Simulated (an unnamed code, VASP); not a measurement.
**Co in VASP and in the unnamed code**

The input INCAR:

```
SYSTEM = Co
ALGO = Normal
EDIFF = 1E-6
ENCUT = 520
GGA = RE
ISIF = 2
ISMEAR = -1
ISPIN = 2
IVDW = 12
LASPH = .TRUE.
LCHARG = .FALSE.
LMAXMIX = 4
LORBIT = 11
LREAL = .FALSE.
LWAVE = .FALSE.
MAGMOM = 2 2 2 2
NBANDS = 30
NELM = 150
PREC = Accurate
SIGMA = 0.05
```

The input KPOINTS:

```
k-points
0
G
  12 12 4
  0 0 0
```

The input POSCAR:

```
Co
1.0
    2.4705617809      0.0000000000      0.0000000000
   -1.2352808905      2.1395692639      0.0000000000
    0.0000000000      0.0000000000      8.0882338000
Co
4
Direct
    0.6666666667      0.3333333333      0.7500000000
    0.0000000000      0.0000000000      0.5000000000
    0.3333333333      0.6666666667      0.2500000000
    0.0000000000      0.0000000000      0.0000000000
```

Contents of input.yaml:

```yaml
crystal:
  lattice:
    - [2.4705617809, 0.0, 0.0]
    - [-1.2352808905, 2.1395692639, 0.0]
    - [0.0, 0.0, 8.0882338]
  atoms:
    - { symbol: Co, position: [0.6666666667, 0.3333333333, 0.75], spin: 2.0 }
    - { symbol: Co, position: [0.0, 0.0, 0.5], spin: 2.0 }
    - { symbol: Co, position: [0.3333333333, 0.6666666667, 0.25], spin: 2.0 }
    - { symbol: Co, position: [0.0, 0.0, 0.0], spin: 2.0 }
hamiltonian:
  xc: revpbe
  pseudopotentials: { kind: paw }
  dispersion: d3bj
magnetization:
  spin_polarized: true
kpoints:
  mp_grid: { grid: [12, 12, 4] }
scf:
  occupations: { method: fermi_dirac, width: 0.05 }
output:
  forces: true
  stress: true
  eigenvalues: true
```

Alike in both runs: task single point; functional revPBE; dispersion D3(BJ); k mesh 12 × 12 × 4; occupations fermi-dirac, width 0.05 eV; collinear spin.

|  | VASP | unnamed code |
| --- | --- | --- |
| version | VASP 6.6.1 | unnamed code |
| potentials or method | VASP PAW PBE potentials, release 64 (Co) | unnamed-code PAW |
| plane-wave cutoff (eV) | 520 | 420 |
| valence electrons in the cell | 36 | 68 |

The unnamed code gave:

| Quantity | Value |
| --- | --- |
| gap on the k mesh at the Fermi level (eV) | none |
| pressure (GPa) | -3.7 |
| traceless stress, the component that is largest in VASP (GPa) | -2.62 |
| net moment per atom (μB) | 1.66 |
| size of the moment on the site where the two differ most (μB) | 1.75 |

Q: Which values does VASP return?

A: gap on the k mesh at the Fermi level (eV): none; pressure (GPa): -4.5; traceless stress, the component that is largest in VASP (GPa): -2.57; net moment per atom (μB): 1.65; size of the moment on the site where the two differ most (μB): 1.68.

VASP's potentials were made for PBE, not for revPBE. Site moments also hang on the region over which each program counts them. A gap of «none» marks a metal or a gap that the smearing closes. VASP's potentials hold 36 valence electrons a cell and the unnamed code's 68, so a difference there can come from the potentials and not from the codes.

Run times:

- unnamed code: 9.1 s of wall time on 2 threads of an AMD EPYC 7B13 (Zen 3), started by `dft run input.yaml --threads 2 --pin off --max-ram 5120MiB --backend cpu --events-out ev --progress --plain --runs-dir out`.

Each run was timed once on a host shared with other jobs, which can slow it. A time includes anything else that the run computed. The unnamed code was a development build. These times show the scale of the cost.
